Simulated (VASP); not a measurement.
# FeO (R-3m) in VASP: settings compared

The runs below take FeO through single point, with PBE, r2SCAN.

Everything below comes from runs of VASP 6.6.1. Logs are shortened: lines on timing, memory, paths and dates and some standing lists are left out, and cuts for length are marked.

**1. The cell of the first run**

Symmetry: R-3m, No. 166, trigonal system. The conventional cell has a = 3.038 Å, b = 3.038 Å, c = 7.559 Å, α = 90.00°, β = 90.00°, γ = 120.00°. Fe (site symmetry -3m) has 6 O at 2.16 Å within 2.9 Å. Within 2.9 Å of O (site symmetry -3m) lie 6 Fe at 2.16 Å.

**2. Single point, PBE**

INCAR

```
  ALGO = Normal
  EDIFF = 1E-6
  ENCUT = 520
  GGA = PE
  ISIF = 2
  ISMEAR = -1
  LASPH = T
  LCHARG = T
  LELF = T
  LREAL = F
  LVHAR = T
  LWAVE = F
  NBANDS = 22
  NELM = 60
  PREC = Accurate
  SIGMA = 0.05
```

KPOINTS

```
k-points
0
Gamma
  9 9 5
```

POSCAR

```
FeO
1.0
    1.5188209000      0.8768916600      2.5195772800
   -1.5188209000      0.8768916600      2.5195772800
    0.0000000000     -3.5075666300      5.0391545700
Fe O
2 2
Direct
    0.0000000000      0.0000000000      0.0000000000
    0.0000000000      0.0000000000      0.5000000000
    0.5000000000      0.5000000000      0.2500000000
    0.5000000000      0.5000000000      0.7500000000
```

Potentials or basis: VASP PAW PBE potentials, release 64 (Fe, O).

Command:

```bash
> cat potpaw_PBE.64/Fe/POTCAR potpaw_PBE.64/O/POTCAR > POTCAR
> mpirun -np 1 vasp_std > vasp.out
```

OUTCAR:

```text
EDIFF = 1E-6
   ENCUT = 520
   GGA = PE
   ISIF = 2
   ISMEAR = -1
   LASPH = T
   LREAL = F
   NELM = 60
   PREC = Accurate

 ion  position               nearest neighbor table
   1  0.000  0.000  0.000-   3 2.16   4 2.16   3 2.16   4 2.16   4 2.16   3 2.16   2 3.04   2 3.04
                             2 3.04   2 3.04   2 3.07   2 3.07
   2  0.000  0.000  0.500-   3 2.16   4 2.16   3 2.16   4 2.16   3 2.16   4 2.16   1 3.04   1 3.04
                             1 3.04   1 3.04   1 3.07   1 3.07
   3  0.500  0.500  0.250-   1 2.16   2 2.16   1 2.16   2 2.16   1 2.16   2 2.16
   4  0.500  0.500  0.750-   1 2.16   2 2.16   1 2.16   2 2.16   2 2.16   1 2.16

  LATTYP: Found a base centered monoclinic cell.
 ALAT       =     5.3356194217
 B/A-ratio  =     0.5693138059
 C/A-ratio  =     0.9860804406
 COS(beta)  =    -0.3286934790

  Lattice vectors:

 A1 = (   1.5188209000,   0.8768916600,   2.5195772800)
 A2 = (  -1.5188209000,   0.8768916600,   2.5195772800)
 A3 = (   0.0000000000,  -5.2613499500,   0.0000000100)

Analysis of symmetry for initial positions (statically):
=====================================================================
 Subroutine PRICEL returns following result:

  LATTYP: Found a trigonal (rhomboedric) cell.
 ALAT       =     3.0698575829
 COS(alpha) =     0.5104391612

  Lattice vectors:

 A1 = (   1.5188209000,   0.8768916600,   2.5195772800)
 A2 = (  -1.5188209000,   0.8768916600,   2.5195772800)
 A3 = (   0.0000000000,  -1.7537833150,   2.5195772850)

   2 primitive cells build up your supercell.

 Routine SETGRP: Setting up the symmetry group for a
 base centered monoclinic supercell.

 Subroutine GETGRP returns: Found  4 space group operations
 (whereof  4 operations were pure point group operations)
 out of a pool of  4 trial point group operations.

The static configuration has the point symmetry C_2h.

Analysis of symmetry for dynamics (positions and initial velocities):
=====================================================================
 Subroutine PRICEL returns following result:

  LATTYP: Found a trigonal (rhomboedric) cell.
 ALAT       =     3.0698575829
 COS(alpha) =     0.5104391612

  Lattice vectors:

 A1 = (   1.5188209000,   0.8768916600,   2.5195772800)
 A2 = (  -1.5188209000,   0.8768916600,   2.5195772800)
 A3 = (   0.0000000000,  -1.7537833150,   2.5195772850)

   2 primitive cells build up your supercell.

 Routine SETGRP: Setting up the symmetry group for a
 base centered monoclinic supercell.

 Subroutine GETGRP returns: Found  4 space group operations
 (whereof  4 operations were pure point group operations)
 out of a pool of  4 trial point group operations.

The dynamic configuration has the point symmetry C_2h.

 Subroutine INISYM returns: Found  4 space group operations
 (whereof  4 operations are pure point group operations),
 and found     2 'primitive' translations

----------------------------------------------------------------------------------------

                                     Primitive cell

  volume of cell :      20.1341

  direct lattice vectors                    reciprocal lattice vectors
     1.518820900  0.876891660  2.519577280     0.329202739  0.190065289  0.132297324
    -1.518820900  0.876891660  2.519577280    -0.329202739  0.190065289  0.132297324
     0.000000000 -1.753783315  2.519577285     0.000000000 -0.380130578  0.132297325

  length of vectors
     3.069857583  3.069857583  3.069857588     0.402494521  0.402494521  0.402494520

  position of ions in fractional coordinates (direct lattice)
     0.000000000  0.000000000  0.000000000
     0.500000000  0.500000000  0.500000000

  ion indices of the primitive-cell ions
   primitive index   ion index
                 1           1
                 2           3

----------------------------------------------------------------------------------------

 KPOINTS: k-points

Automatic generation of k-mesh.
 Grid dimensions read from file:
 generate k-points for:    9    9    5

 Generating k-lattice:

  Cartesian coordinates                     Fractional coordinates (reciprocal lattice)
     0.036578082  0.021118365  0.014699703     0.111111111 -0.000000000  0.000000000
    -0.036578082  0.021118365  0.014699703    -0.000000000  0.111111111  0.000000000
     0.000000000 -0.038013058  0.013229732     0.000000000  0.000000000  0.200000000

  Length of vectors
     0.044721613  0.044721613  0.040249452

  Shift w.r.t. Gamma in fractional coordinates (k-lattice)
     0.000000000  0.000000000  0.000000000

 Subroutine IBZKPT returns following result:
 ===========================================

 Found    115 irreducible k-points:

 Following reciprocal coordinates:
            Coordinates               Weight
  0.000000  0.000000  0.000000      1.000000
  0.111111  0.000000  0.000000      4.000000
  0.222222  0.000000  0.000000      4.000000
  0.333333 -0.000000  0.000000      4.000000
  0.444444  0.000000  0.000000      4.000000
  0.111111  0.111111  0.000000      2.000000
[... 16 lines left out ...]
 -0.333333  0.333333  0.000000      2.000000
  0.444444  0.444444  0.000000      2.000000
 [... further k-points ...]
   k-points           NKPTS =    115   k-points in BZ     NKDIM =    115   number of bands    NBANDS=     22
   number of dos      NEDOS =    301   number of ions     NIONS =      4
   total plane-waves  NPLWV =  27648
   dimension x,y,z NGX =    24 NGY =   24 NGZ =   48
   dimension x,y,z NGXF=    48 NGYF=   48 NGZF=   96
   ions per type =               2   2
   NGX,Y,Z   is equivalent  to a cutoff of  13.00, 13.00, 13.00 a.u.
   NGXF,Y,Z  is equivalent  to a cutoff of  25.99, 25.99, 25.99 a.u.
 SYSTEM =  unknown system
   PREC   = accura    normal or accurate (medium, high low for compatibility)
   ISTART =      0    job   : 0-new  1-cont  2-samecut
   ICHARG =      2    charge: 1-file 2-atom 10-const
   ISPIN  =      1    spin polarized calculation?
   LNONCOLLINEAR =      F non collinear calculations
   LSORBIT =      F    spin-orbit coupling
   LASPH  =      T    aspherical Exc in radial PAW
   ENCUT  =  520.0 eV  38.22 Ry    6.18 a.u.   5.71  5.71 11.42*2*pi/ulx,y,z
   NELM   =     60;   NELMIN=  2; NELMDL= -5     # of ELM steps
   EDIFF  = 0.1E-05   stopping-criterion for ELM
   LREAL  =      F    real-space projection
   EDIFFG = 0.1E-04   stopping-criterion for IOM
   NSW    =      0    number of steps for IOM
   IBRION =     -1    ionic relax: 0-MD 1-quasi-New 2-CG
   NFREE  =      0    steps in history (QN), initial steepest desc. (CG)
   ISIF   =      2    stress and relaxation
   ISYM   =      2    0-nonsym 1-usesym 2-fastsym
   POTIM  = 0.5000    time-step for ionic-motion
   TEBEG  =    0.0;   TEEND  =   0.0 temperature during run
   PSTRESS=    0.0 pullay stress
   NELECT =      28.0000    total number of electrons
   NUPDOWN=      -1.0000    fix difference up-down
   EMIN   =  10.00;   EMAX   =-10.00  energy-range for DOS
   EFERMI =   0.00;   METHOD = LEGACY
   ISMEAR =    -1;   SIGMA  =   0.05  broadening in eV -4-tet -1-fermi 0-gaus
   EFERMI_NEDOS =   21; number of points for ismear=-14 and -15
   IALGO  =     38    algorithm
   IMIX   =      4    mixing-type and parameters
     AMIX     =   0.40;   BMIX     =  1.00
     AMIX_MAG =   1.60;   BMIX_MAG =  1.00
  volume/ion in A,a.u.               =      10.07        67.94
  Fermi-wavevector in a.u.,A,eV,Ry     =   1.450353  2.740770 28.620176  2.103524
  Thomas-Fermi vector in A             =   2.567975
   LORBIT       =      0    0 simple, 1 ext, 2 COOP (PROOUT), +10 PAW based schemes
   GGA     = PE    functional components
   LHFCALC =     F    Hartree Fock is set to
   AEXX    =    0.0000 exact exchange contribution
   IVDW    =     0    specifies the selected vdW correction
   LEPSILON=     F    determine dielectric tensor
   LRPA    =     F    only Hartree local field effects (RPA)
 non-spin polarized calculation
  energy-cutoff  :      520.00
  volume of cell :       40.27
 maximum number of plane-waves:      1096
   NGX = 11   NGY = 11   NGZ = 23

 number of electron      27.9999999 magnetization

 Free energy of the ion-electron system (eV)
  ---------------------------------------------------
  ext. energy  EPLUGINS =         0.00000000
  ---------------------------------------------------
  free energy    TOTEN  =       -27.06931268 eV

  energy without entropy =      -26.94741072  energy(sigma->0) =      -27.00836170

 E-fermi :   5.4369     XC(G=0): -12.1901

 val. band max:        5.4366733535   @ k =  -0.4444   0.0000   0.4000
 cond. band min:       5.4383599783   @ k =  -0.3333  -0.3333   0.4000
 fundamental gap:      0.0016866248
 Fermi energy:         5.4369282967

 k-point     1 :       0.0000    0.0000    0.0000
  band No.  band energies     occupation
      1     -14.9553      2.00000
      2     -13.8705      2.00000
      3      -2.4992      2.00000
      4      -0.1188      2.00000
      5      -0.0277      2.00000
      6       1.7924      2.00000
[... 14 lines left out ...]
     21      14.7983      0.00000
     22      18.9194      0.00000

 k-point     2 :       0.1111    0.0000    0.0000
  band No.  band energies     occupation
      1     -14.8423      2.00000
      2     -13.8741      2.00000
      3      -2.2720      2.00000
      4      -0.1595      2.00000
      5      -0.0092      2.00000
      6       1.0739      2.00000
[... 14 lines left out ...]
     21      14.7525      0.00000
     22      18.1627      0.00000

 k-point     3 :       0.2222    0.0000    0.0000
  band No.  band energies     occupation
      1     -14.5422      2.00000
      2     -13.8811      2.00000
      3      -1.7225      2.00000
      4      -0.3712      2.00000
      5      -0.2990      2.00000
      6       0.2001      2.00000
[... 14 lines left out ...]
     21      14.8455      0.00000
     22      16.7497      0.00000
[... 476 lines left out ...]
 k-point    23 :      -0.3333    0.3333    0.0000
  band No.  band energies     occupation
      1     -13.8279      2.00000
      2     -13.8064      2.00000
      3      -1.4345      2.00000
      4      -1.2747      2.00000
      5      -0.8035      2.00000
      6      -0.5245      2.00000
[... 14 lines left out ...]
     21      14.0941      0.00000
     22      14.3052      0.00000

 k-point    24 :       0.4444    0.4444    0.0000
  band No.  band energies     occupation
      1     -13.9237      2.00000
      2     -13.9107      2.00000
      3      -2.4532      2.00000
      4      -1.4324      2.00000
      5       0.0129      2.00000
      6       0.0247      2.00000
[... 14 lines left out ...]
     21      14.5784      0.00000
     22      14.8993      0.00000

 [... further k-points ...]

------------------------ aborting loop because EDIFF is reached ----------------------------------------

  FORCE on cell =-STRESS in cart. coord.  units (eV):
  Direction    XX          YY          ZZ          XY          YZ          ZX
  --------------------------------------------------------------------------------------
  -------------------------------------------------------------------------------------
  Total       -6.5395870     -6.5429922     -6.5084519      0.0000000      0.0034697      0.0000000
  in kB     -260.1953135   -260.3308003   -258.9565202      0.0000000      0.1380526      0.0000000
  external PRESSURE =    -259.8275447 kB  Pullay stress =       0.0000000 kB

 VOLUME and BASIS-vectors are now :
 -----------------------------------------------------------------------------
  energy-cutoff  :      520.00
  volume of cell :       40.27
      direct lattice vectors                 reciprocal lattice vectors
     1.518820900  0.876891660  2.519577280     0.329202739  0.190065289  0.132297324
    -1.518820900  0.876891660  2.519577280    -0.329202739  0.190065289  0.132297324
     0.000000000 -3.507566630  5.039154570     0.000000000 -0.190065289  0.066148662

 POSITION                                       TOTAL-FORCE (eV/Angst)
 -----------------------------------------------------------------------------------
      0.00000      0.00000      0.00000         0.000000      0.000000      0.000000
      0.00000     -1.75378      2.51958         0.000000      0.000000      0.000000
      0.00000      0.00000      3.77937         0.000000     -0.000000      0.000000
      0.00000     -1.75378      6.29894        -0.000000     -0.000000     -0.000000
 -----------------------------------------------------------------------------------
    total drift:                               -0.000000     -0.000000     -0.000000

  FREE ENERGIE OF THE ION-ELECTRON SYSTEM (eV)
  ---------------------------------------------------
  free  energy   TOTEN  =       -27.0693126840 eV

  energy  without entropy=      -26.9474107154  energy(sigma->0) =      -27.00836170
```

It took 60 s on 1 thread of Intel Xeon Platinum 8488C (Sapphire Rapids), shared host; peak memory 0.23 GiB.

What came out:

| Property | Result |
| --- | --- |
| Free energy | -27.0693 eV |
| Pressure | -26.0 GPa |
| Band gap on the k mesh | zero (band 14 reaches 5.46 eV, above the bottom of band 15 at 5.08 eV) |

Caveat: the run has no spin polarisation; semilocal functionals often make such compounds metallic where correlation or magnetic order opens a gap, which also shifts bond lengths.

(Part 1 of 2 ends here.)
